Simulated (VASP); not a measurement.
# K (Pm-3m) in VASP: single point with LDA

Aim: the single point of K with LDA.

All numbers are computed with VASP 6.6.1; they aren't measurements. Logs are shortened: lines on timing, memory, paths and dates and some standing lists are left out, and cuts for length are marked.

## (1) The cell of the first run

Symmetry: Pm-3m, No. 221, cubic system. Conventional cell: a = 4.103 Å, b = 4.103 Å, c = 4.103 Å, α = 90.00°, β = 90.00°, γ = 90.00°. K (site symmetry m-3m) has 6 K at 4.10 Å within 5.4 Å.

This isn't the form of K at room conditions, which is bcc.

## (2) Single point, LDA, non-collinear spin, zero start, spin-orbit coupling

File INCAR:

```
PREC = Accurate
ENCUT = 500
EDIFF = 1E-6
ISMEAR = -1
SIGMA = 0.1
LREAL = False
LASPH = True
NELM = 200
ALGO = Normal
ISIF = 2
LWAVE = False
LCHARG = False
MAGMOM = 0 0 0
LORBIT = 11
LSORBIT = True
GGA_COMPAT = False
LORBMOM = True
GGA = CA
NBANDS = 20
```

File KPOINTS:

```
Automatic mesh
0
Gamma
  8 8 8
```

File POSCAR:

```
K
1.0
    4.1027916176      0.0000000000      0.0000000000
    0.0000000000      4.1027916176      0.0000000000
    0.0000000000      0.0000000000      4.1027916176
K
1
Direct
    0.0000000000      0.0000000000      0.0000000000
```

Potentials or basis: VASP PAW LDA potentials, release 64 (K_sv).

Run with:

```bash
$ cat potpaw_LDA.64/K_sv/POTCAR > POTCAR
$ mpirun -np 1 vasp_ncl > vasp.out
```

OUTCAR:

```text
PREC = Accurate
   ENCUT = 500
   EDIFF = 1E-6
   ISMEAR = -1
   LREAL = False
   LASPH = True
   NELM = 200
   ISIF = 2
   LORBIT = 11
   LSORBIT = True
   GGA = CA

 ion  position               nearest neighbor table
   1  0.000  0.000  0.000-

  LATTYP: Found a simple cubic cell.
 ALAT       =     4.1027916176

  Lattice vectors:

 A1 = (   4.1027916176,   0.0000000000,   0.0000000000)
 A2 = (   0.0000000000,   4.1027916176,   0.0000000000)
 A3 = (   0.0000000000,   0.0000000000,   4.1027916176)

Analysis of symmetry for initial positions (statically):
=====================================================================
 Subroutine PRICEL returns:
 Original cell was already a primitive cell.

 Routine SETGRP: Setting up the symmetry group for a
 simple cubic supercell.

 Subroutine GETGRP returns: Found 48 space group operations
 (whereof 48 operations were pure point group operations)
 out of a pool of 48 trial point group operations.

The static configuration has the point symmetry O_h .

Analysis of symmetry for dynamics (positions and initial velocities):
=====================================================================
 Subroutine PRICEL returns:
 Original cell was already a primitive cell.

 Routine SETGRP: Setting up the symmetry group for a
 simple cubic supercell.

 Subroutine GETGRP returns: Found 48 space group operations
 (whereof 48 operations were pure point group operations)
 out of a pool of 48 trial point group operations.

The dynamic configuration has the point symmetry O_h .

Analysis of structural, dynamic, and magnetic symmetry:
=====================================================================
 Subroutine PRICEL returns:
 Original cell was already a primitive cell.

 Routine SETGRP: Setting up the symmetry group for a
 simple cubic supercell.

 Subroutine GETGRP returns: Found 48 space group operations
 (whereof 48 operations were pure point group operations)
 out of a pool of 48 trial point group operations.

The overall configuration has the point symmetry O_h .

 Subroutine INISYM returns: Found 48 space group operations
 (whereof 48 operations are pure point group operations),
 and found     1 'primitive' translations

----------------------------------------------------------------------------------------

                                     Primitive cell

  volume of cell :      69.0619

  direct lattice vectors                    reciprocal lattice vectors
     4.102791618  0.000000000  0.000000000     0.243736483  0.000000000  0.000000000
     0.000000000  4.102791618  0.000000000     0.000000000  0.243736483  0.000000000
     0.000000000  0.000000000  4.102791618     0.000000000  0.000000000  0.243736483

  length of vectors
     4.102791618  4.102791618  4.102791618     0.243736483  0.243736483  0.243736483

  position of ions in fractional coordinates (direct lattice)
     0.000000000  0.000000000  0.000000000

  ion indices of the primitive-cell ions
   primitive index   ion index
                 1           1

----------------------------------------------------------------------------------------

 KPOINTS: Automatic mesh

Automatic generation of k-mesh.
 Grid dimensions read from file:
 generate k-points for:    8    8    8

 Generating k-lattice:

  Cartesian coordinates                     Fractional coordinates (reciprocal lattice)
     0.030467060  0.000000000  0.000000000     0.125000000  0.000000000  0.000000000
     0.000000000  0.030467060  0.000000000     0.000000000  0.125000000  0.000000000
     0.000000000  0.000000000  0.030467060     0.000000000  0.000000000  0.125000000

  Length of vectors
     0.030467060  0.030467060  0.030467060

  Shift w.r.t. Gamma in fractional coordinates (k-lattice)
     0.000000000  0.000000000  0.000000000

 Subroutine IBZKPT returns following result:
 ===========================================
[... 45 lines left out ...]
   LASPH  =      T    aspherical Exc in radial PAW
   ENCUT  =  500.0 eV  36.75 Ry    6.06 a.u.   7.48  7.48  7.48*2*pi/ulx,y,z
   NELM   =    200;   NELMIN=  2; NELMDL= -5     # of ELM steps
   EDIFF  = 0.1E-05   stopping-criterion for ELM
   LREAL  =      F    real-space projection
   EDIFFG = 0.1E-04   stopping-criterion for IOM
   NSW    =      0    number of steps for IOM
   IBRION =     -1    ionic relax: 0-MD 1-quasi-New 2-CG
   NFREE  =      0    steps in history (QN), initial steepest desc. (CG)
   ISIF   =      2    stress and relaxation
   ISYM   =      2    0-nonsym 1-usesym 2-fastsym
   POTIM  = 0.5000    time-step for ionic-motion
   TEBEG  =    0.0;   TEEND  =   0.0 temperature during run
   PSTRESS=    0.0 pullay stress
   NELECT =       9.0000    total number of electrons
   NUPDOWN=      -1.0000    fix difference up-down
   EMIN   =  10.00;   EMAX   =-10.00  energy-range for DOS
   EFERMI =   0.00;   METHOD = LEGACY
   ISMEAR =    -1;   SIGMA  =   0.10  broadening in eV -4-tet -1-fermi 0-gaus
   EFERMI_NEDOS =   21; number of points for ismear=-14 and -15
   IALGO  =     38    algorithm
   IMIX   =      4    mixing-type and parameters
     AMIX     =   0.40;   BMIX     =  1.00
     AMIX_MAG =   1.60;   BMIX_MAG =  1.00
  volume/ion in A,a.u.               =      69.06       466.05
  Fermi-wavevector in a.u.,A,eV,Ry     =   0.829996  1.568466  9.372972  0.688894
  Thomas-Fermi vector in A             =   1.942639
   LORBIT       =     11    0 simple, 1 ext, 2 COOP (PROOUT), +10 PAW based schemes
   GGA     = CA    functional components
   LHFCALC =     F    Hartree Fock is set to
   AEXX    =    0.0000 exact exchange contribution
   IVDW    =     0    specifies the selected vdW correction
   LEPSILON=     F    determine dielectric tensor
   LRPA    =     F    only Hartree local field effects (RPA)
  energy-cutoff  :      500.00
  volume of cell :       69.06
 maximum number of plane-waves:      3550
 NGX is ok and might be reduce to    30

 number of electron       9.0000000 magnetization       0.0000000      0.0000000      0.0000000

 number of electron       9.0000002 magnetization       0.0000000     -0.0000000     -0.0000000

 number of electron       9.0000002 magnetization      -0.0000000      0.0000000      0.0000000

 Free energy of the ion-electron system (eV)
  ---------------------------------------------------
  ext. energy  EPLUGINS =         0.00000000
  ---------------------------------------------------
  free energy    TOTEN  =        -1.07460657 eV

  energy without entropy =       -1.05346367  energy(sigma->0) =       -1.06403512

 E-fermi :  -0.1338     XC(G=0):  -6.0213

 val. band max:       -0.2366150433   @ k =   0.5000   0.0000   0.0000
 cond. band min:      -0.0556524397   @ k =   0.5000   0.1250   0.0000
 fundamental gap:      0.1809626036
 Fermi energy:        -0.1337658915

 k-point     1 :       0.0000    0.0000    0.0000
  band No.  band energies     occupation
      1     -32.0965      1.00000
      2     -32.0965      1.00000
      3     -15.9309      1.00000
      4     -15.9309      1.00000
      5     -15.6596      1.00000
      6     -15.6596      1.00000
[... 541 lines left out ...]
     19       4.9100      0.00000
     20       4.9100      0.00000

 [... further k-points ...]

------------------------ aborting loop because EDIFF is reached ----------------------------------------

  FORCE on cell =-STRESS in cart. coord.  units (eV):
  Direction    XX          YY          ZZ          XY          YZ          ZX
  --------------------------------------------------------------------------------------
  -------------------------------------------------------------------------------------
  Total       -0.0176304     -0.0176304     -0.0176304     -0.0000000      0.0000000      0.0000000
  in kB       -0.4090110     -0.4090110     -0.4090110     -0.0000000      0.0000000      0.0000000
  external PRESSURE =      -0.4090110 kB  Pullay stress =       0.0000000 kB

 VOLUME and BASIS-vectors are now :
 -----------------------------------------------------------------------------
  energy-cutoff  :      500.00
  volume of cell :       69.06
      direct lattice vectors                 reciprocal lattice vectors
     4.102791618  0.000000000  0.000000000     0.243736483  0.000000000  0.000000000
     0.000000000  4.102791618  0.000000000     0.000000000  0.243736483  0.000000000
     0.000000000  0.000000000  4.102791618     0.000000000  0.000000000  0.243736483

 POSITION                                       TOTAL-FORCE (eV/Angst)
 -----------------------------------------------------------------------------------
      0.00000      0.00000      0.00000         0.000000      0.000000      0.000000
 -----------------------------------------------------------------------------------
    total drift:                                0.000000      0.000000      0.000000

  FREE ENERGIE OF THE ION-ELECTRON SYSTEM (eV)
  ---------------------------------------------------
  free  energy   TOTEN  =        -1.0746065670 eV

  energy  without entropy=       -1.0534636728  energy(sigma->0) =       -1.06403512

 orbital moment (x)

 # of ion     p       d       tot
 ----------------------------------------
  1         0.000  -0.000  -0.000
 ----------------------------------------
            0.000  -0.000  -0.000

 orbital moment (y)

 # of ion     p       d       tot
 ----------------------------------------
  1         0.000  -0.000  -0.000
 ----------------------------------------
            0.000  -0.000  -0.000

 orbital moment (z)

 # of ion     p       d       tot
 ----------------------------------------
  1         0.000   0.000   0.000
 ----------------------------------------
            0.000   0.000   0.000

 Spin-Orbit-Coupling matrix elements

 Ion:    1  E_soc:     -0.0087231
 l=   1
     0.0000000    -0.0014539    -0.0014539
    -0.0014539     0.0000000    -0.0014539
    -0.0014539    -0.0014539     0.0000000
 l=   2
     0.0000000    -0.0000000     0.0000000    -0.0000000     0.0000000
    -0.0000000     0.0000000     0.0000000    -0.0000000     0.0000000
     0.0000000     0.0000000     0.0000000     0.0000000     0.0000000
    -0.0000000    -0.0000000     0.0000000     0.0000000     0.0000000
     0.0000000     0.0000000     0.0000000     0.0000000     0.0000000
 l=   3
     0.0000000     0.0000000     0.0000000     0.0000000     0.0000000     0.0000000     0.0000000
     0.0000000     0.0000000     0.0000000     0.0000000     0.0000000     0.0000000     0.0000000
     0.0000000     0.0000000     0.0000000     0.0000000     0.0000000     0.0000000     0.0000000
     0.0000000     0.0000000     0.0000000     0.0000000     0.0000000     0.0000000     0.0000000
     0.0000000     0.0000000     0.0000000     0.0000000     0.0000000     0.0000000     0.0000000
     0.0000000     0.0000000     0.0000000     0.0000000     0.0000000     0.0000000     0.0000000
     0.0000000     0.0000000     0.0000000     0.0000000     0.0000000     0.0000000     0.0000000

 total charge

# of ion       s       p       d       tot
------------------------------------------
    1        1.986   5.536   0.007   7.529

 magnetization (x)

# of ion       s       p       d       tot
------------------------------------------
    1       -0.000   0.000   0.000  -0.000

 magnetization (y)

# of ion       s       p       d       tot
------------------------------------------
    1        0.000   0.000   0.000   0.000

 magnetization (z)

# of ion       s       p       d       tot
------------------------------------------
    1        0.000   0.000  -0.000   0.000
```

Run time: 57 s. Hardware: 1 thread of Intel Xeon (Emerald Rapids), shared host; peak memory 0.25 GiB.

What came out:

```
Free energy                                           : -1.0746 eV
Pressure                                              : 0.0 GPa
Net moment                                            : 0.00 μB per cell
Valence electrons inside the program's atomic spheres : K 7.53
```

Moments on the atoms (μB; x, y, z):
```
K   0.00 0.00 0.00
```
